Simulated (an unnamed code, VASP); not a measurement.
## CoO: VASP beside the unnamed code

INCAR

```
ALGO = Normal ; EDIFF = 1E-8
ENCUT = 520 ; GGA = PE
ISIF = 2 ; ISMEAR = -1
ISPIN = 2 ; LASPH = T
LCHARG = F ; LEFG = T
LMAXMIX = 4 ; LORBIT = 11
LREAL = F ; LWAVE = F
MAGMOM = 2 0 ; NBANDS = 18
NELM = 150 ; PREC = Accurate
SIGMA = 0.05
```

File KPOINTS:

```
k-points
0
Gamma
  16 16 16
```

File POSCAR:

```
CoO
1.0
    0.0000000000      2.1315000000      2.1315000000
    2.1315000000      0.0000000000      2.1315000000
    2.1315000000      2.1315000000      0.0000000000
Co O
1 1
Direct
    0.0000000000      0.0000000000      0.0000000000
    0.5067717570      0.5067717570      0.5067717570
```

Input for the unnamed code:

```yaml
crystal:
  lattice:
    - [0.0, 2.1315, 2.1315]
    - [2.1315, 0.0, 2.1315]
    - [2.1315, 2.1315, 0.0]
  atoms:
    - { symbol: Co, position: [0.0, 0.0, 0.0], spin: 2.0 }
    - { symbol: O, position: [0.506771757, 0.506771757, 0.506771757] }
magnetization:
  spin_polarized: true
kpoints:
  mp_grid: { grid: [16, 16, 16] }
scf:
  occupations: { method: fermi_dirac, width: 0.05 }
hamiltonian:
  xc: pbe
  pseudopotentials: { kind: paw }
output:
  forces: true
  stress: true
  eigenvalues: true
  efg: { contact_densities: true }
```

Alike in both runs: task electric field gradients; functional PBE; k mesh 16 × 16 × 16; occupations fermi-dirac, width 0.05 eV; collinear spin.

|  | VASP | unnamed code |
| --- | --- | --- |
| version | VASP 6.6.1 | unnamed code |
| potentials or method | VASP PAW PBE potentials, release 64 (Co, O) | PAW with the unnamed code's default frozen-core files, scalar-relativistic |
| plane-wave cutoff (eV) | 520 | 420 |
| valence electrons in the cell | 15 | 23 |

|  | VASP | unnamed code | unnamed code less VASP |
| --- | --- | --- | --- |
| pressure (GPa) | -2.1 | -1.6 | +0.57 |
| traceless stress, the component that is largest in VASP (GPa) | -0.08 | -0.08 | -0.003 |
| rms of the force components (eV/Å) | 0.032 | 0.031 | -0.0011 |
| net moment per atom (μB) | 1.46 | 1.47 | +0.015 |
| size of the moment on the site where the two differ most (μB) | 2.56 | 2.49 | -0.070 |
| size of Vzz on the site where it differs most (V/Å²) | 1.5 | 1.4 | -0.13 |

Site moments also hang on the region over which each program counts them. Atom by atom the forces differ by 0.001 eV/Å (rms over components). VASP's potentials hold 15 valence electrons a cell and the unnamed code's 23, so a difference there can come from the potentials and not from the codes.
